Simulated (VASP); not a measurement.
# HPt4 in VASP: single point with PBE

Aim: the single point of HPt4 with PBE.

Program: VASP 6.6.1. These are calculated values, not measurements. Logs are shortened: lines on timing, memory, paths and dates and some standing lists are left out, and cuts for length are marked.

**1. The cell of the first run**

The cell holds a slab with vacuum, 5 atoms: a = 2.807 Å, b = 2.807 Å, c = 25.876 Å, α = 90.00°, β = 90.00°, γ = 120.00°.

**2. Single point, PBE**

INCAR

```
PREC = Accurate
ENCUT = 400
EDIFF = 1E-6
ISMEAR = 0
SIGMA = 0.1
LREAL = False
LASPH = True
NELM = 120
ALGO = Normal
ISIF = 2
LWAVE = False
LCHARG = False
LDIPOL = True
IDIPOL = 3
DIPOL = 0.5 0.5 0.496
GGA = PE
NBANDS = 28
GGA_COMPAT = False
NELMDL = -8
```

KPOINTS

```
Automatic mesh
0
Gamma
  12 12 1
```

POSCAR

```
HPt4
1.0
    2.8072945034      0.0000000000      0.0000000000
   -1.4036472517      2.4311883559      0.0000000000
    0.0000000000      0.0000000000     25.8764390911
Pt H
4 1
Direct
    0.6666666667      0.3333333333      0.3284841462
    0.3333333333      0.6666666667      0.4170645863
    0.0000000000      0.0000000000      0.5058790453
    0.6666666667      0.3333333333      0.5975389139
    0.3333333333      0.6666666667      0.6324431060
```

Potentials or basis: VASP PAW PBE potentials, release 64 (Pt, H).

Run with:

```console
cat potpaw_PBE.64/Pt/POTCAR potpaw_PBE.64/H/POTCAR > POTCAR
mpirun -np 1 vasp_std > vasp.out
```

OUTCAR:

```text
PREC = Accurate
   ENCUT = 400
   EDIFF = 1E-6
   ISMEAR = 0
   LREAL = False
   LASPH = True
   NELM = 120
   ISIF = 2
   GGA = PE
   NELMDL = -8

 ion  position               nearest neighbor table
   1  0.667  0.333  0.328-   2 2.81   2 2.81   2 2.81
   2  0.333  0.667  0.417-   1 2.81   1 2.81   1 2.81   3 2.81   3 2.81   3 2.81
   3  0.000  0.000  0.506-   2 2.81   2 2.81   2 2.81   4 2.87   4 2.87   4 2.87
   4  0.667  0.333  0.598-   5 1.86   5 1.86   5 1.86   3 2.87   3 2.87   3 2.87
   5  0.333  0.667  0.632-   4 1.86   4 1.86   4 1.86

  LATTYP: Found a hexagonal cell.
 ALAT       =     2.8072945034
 C/A-ratio  =     9.2175719575

  Lattice vectors:

 A1 = (   2.8072945034,   0.0000000000,   0.0000000000)
 A2 = (  -1.4036472517,   2.4311883559,   0.0000000000)
 A3 = (   0.0000000000,   0.0000000000,  25.8764390911)

Analysis of symmetry for initial positions (statically):
=====================================================================
 Subroutine PRICEL returns:
 Original cell was already a primitive cell.

 Routine SETGRP: Setting up the symmetry group for a
 hexagonal supercell.

 Subroutine GETGRP returns: Found  6 space group operations
 (whereof  6 operations were pure point group operations)
 out of a pool of 24 trial point group operations.

The static configuration has the point symmetry C_3v.

Analysis of symmetry for dynamics (positions and initial velocities):
=====================================================================
 Subroutine PRICEL returns:
 Original cell was already a primitive cell.

 Routine SETGRP: Setting up the symmetry group for a
 hexagonal supercell.

 Subroutine GETGRP returns: Found  6 space group operations
 (whereof  6 operations were pure point group operations)
 out of a pool of 24 trial point group operations.

The dynamic configuration has the point symmetry C_3v.

 Subroutine INISYM returns: Found  6 space group operations
 (whereof  6 operations are pure point group operations),
 and found     1 'primitive' translations

----------------------------------------------------------------------------------------

                                     Primitive cell

  volume of cell :     176.6083

  direct lattice vectors                    reciprocal lattice vectors
     2.807294503  0.000000000  0.000000000     0.356214853  0.205660741  0.000000000
    -1.403647252  2.431188356  0.000000000     0.000000000  0.411321483  0.000000000
     0.000000000  0.000000000 25.876439091     0.000000000  0.000000000  0.038645194
[... 93 lines left out ...]
   TEBEG  =    0.0;   TEEND  =   0.0 temperature during run
   PSTRESS=    0.0 pullay stress
   NELECT =      41.0000    total number of electrons
   NUPDOWN=      -1.0000    fix difference up-down
   EMIN   =  10.00;   EMAX   =-10.00  energy-range for DOS
   EFERMI =   0.00;   METHOD = LEGACY
   ISMEAR =     0;   SIGMA  =   0.10  broadening in eV -4-tet -1-fermi 0-gaus
   EFERMI_NEDOS =   21; number of points for ismear=-14 and -15
   IALGO  =     38    algorithm
   IMIX   =      4    mixing-type and parameters
     AMIX     =   0.40;   BMIX     =  1.00
     AMIX_MAG =   1.60;   BMIX_MAG =  1.00
  volume/ion in A,a.u.               =      35.32       238.36
  Fermi-wavevector in a.u.,A,eV,Ry     =   1.006157  1.901361 13.773884  1.012352
  Thomas-Fermi vector in A             =   2.138882
   LORBIT       =      0    0 simple, 1 ext, 2 COOP (PROOUT), +10 PAW based schemes
   GGA     = PE    functional components
   LHFCALC =     F    Hartree Fock is set to
   AEXX    =    0.0000 exact exchange contribution
   IVDW    =     0    specifies the selected vdW correction
   LEPSILON=     F    determine dielectric tensor
   LRPA    =     F    only Hartree local field effects (RPA)
 non-spin polarized calculation
 Gauss-broadening in eV      SIGMA  =   0.10
  energy-cutoff  :      400.00
  volume of cell :      176.61
 maximum number of plane-waves:      3252
   NGX =  9   NGY =  9   NGZ = 85

 dipolmoment           0.000000      0.000000      0.012387 electrons x Angstroem

 number of electron      40.9999984 magnetization

 dipolmoment           0.000000      0.000000     -0.019552 electrons x Angstroem

 Free energy of the ion-electron system (eV)
  ---------------------------------------------------
  ext. energy  EPLUGINS =         0.00000000
  ---------------------------------------------------
  free energy    TOTEN  =       -26.94892280 eV

  energy without entropy =      -26.91084911  energy(sigma->0) =      -26.92988595

 E-fermi :   0.3363     XC(G=0):  -5.5261

 val. band max:        0.3196488272   @ k =   0.2500  -0.0000   0.0000
 cond. band min:       0.3542196267   @ k =   0.3333  -0.0000   0.0000
 fundamental gap:      0.0345707995
 Fermi energy:         0.3362740432

 k-point     1 :       0.0000    0.0000    0.0000
  band No.  band energies     occupation
      1      -9.5821      2.00000
      2      -8.5381      2.00000
      3      -7.1161      2.00000
      4      -6.3992      2.00000
      5      -3.4480      2.00000
      6      -3.3152      2.00000
[... 578 lines left out ...]
     27       7.3436      0.00000
     28       7.4948      0.00000

------------------------ aborting loop because EDIFF is reached ----------------------------------------

 vacuum level on the upper side and lower side of the slab       (xc-potential included)        -0.457         0.079

  FORCE on cell =-STRESS in cart. coord.  units (eV):
  Direction    XX          YY          ZZ          XY          YZ          ZX
  --------------------------------------------------------------------------------------
  -------------------------------------------------------------------------------------
  Total       -2.7061551     -2.7061551      0.0097585      0.0000000      0.0000000     -0.0000000
  in kB      -24.5500384    -24.5500384      0.0885285      0.0000000      0.0000000     -0.0000000
  external PRESSURE =     -16.3371828 kB  Pullay stress =       0.0000000 kB

 VOLUME and BASIS-vectors are now :
 -----------------------------------------------------------------------------
  energy-cutoff  :      400.00
  volume of cell :      176.61
      direct lattice vectors                 reciprocal lattice vectors
     2.807294503  0.000000000  0.000000000     0.356214853  0.205660741  0.000000000
    -1.403647252  2.431188356  0.000000000     0.000000000  0.411321483  0.000000000
     0.000000000  0.000000000 25.876439091     0.000000000  0.000000000  0.038645194

 POSITION                                       TOTAL-FORCE (eV/Angst)
 -----------------------------------------------------------------------------------
      1.40365      0.81040      8.50000         0.000000      0.000000     -0.078467
     -0.00000      1.62079     10.79215         0.000000     -0.000000      0.095642
      0.00000      0.00000     13.09035        -0.000000      0.000000     -0.000783
      1.40365      0.81040     15.46218        -0.000000      0.000000     -0.024667
     -0.00000      1.62079     16.36538        -0.000000     -0.000000      0.008274
 -----------------------------------------------------------------------------------
    total drift:                               -0.000000     -0.000000      0.000335

  FREE ENERGIE OF THE ION-ELECTRON SYSTEM (eV)
  ---------------------------------------------------
  free  energy   TOTEN  =       -26.9489227983 eV

  energy  without entropy=      -26.9108491071  energy(sigma->0) =      -26.92988595

 vacuum level on the upper side and lower side of the slab         5.343         5.882
```

stdout:

```text
POSCAR found type information on POSCAR PtH
 POSCAR found :  2 types and       5 ions
 scaLAPACK will be used
 LDA part: xc-table for (Slater+PW92), standard interpolation
 POSCAR, INCAR and KPOINTS ok, starting setup
 FFT: planning ... GRIDC
 FFT: planning ... GRID_SOFT
 FFT: planning ... GRID
 WAVECAR not read
 entering main loop
```

Run time: 96 s. Hardware: 1 thread of Intel Xeon 8481C, shared host; peak memory 0.25 GiB.

Results:

```yaml
Free_energy: -26.9489 eV
Largest_force: 0.096 eV/Å
Band_gap_on_the_k_mesh: zero (an odd number of electrons rules out a gap without spin polarisation)
```

Forces in eV/Å, atoms in the order of the input:
```
Pt   0.000  0.000 -0.078
Pt   0.000  0.000  0.096
Pt   0.000  0.000 -0.001
Pt   0.000  0.000 -0.025
H    0.000  0.000  0.008
```

Levels at points of the mesh, in eV from the Fermi level:
| k point | band 16 | band 17 | band 18 | band 19 | band 20 | band 21 | band 22 | band 23 | band 24 | band 25 |
| --- | --- | --- | --- | --- | --- | --- | --- | --- | --- | --- |
| (0.00, 0.00, 0.00) | -2.14 | -1.48 | -1.48 | -1.28 | -1.28 | -0.71 | -0.71 | -0.08 | -0.08 | 0.30 |
| (0.50, 0.00, 0.00) | -0.19 | 0.02 | 0.15 | 0.31 | 0.46 | 0.53 | 1.41 | 2.63 | 2.87 | 4.18 |

Caveat: spin-orbit coupling is left out, which moves the levels of the heavy elements.

The gap in the log of VASP goes by the Fermi energy; the results here count the filled bands.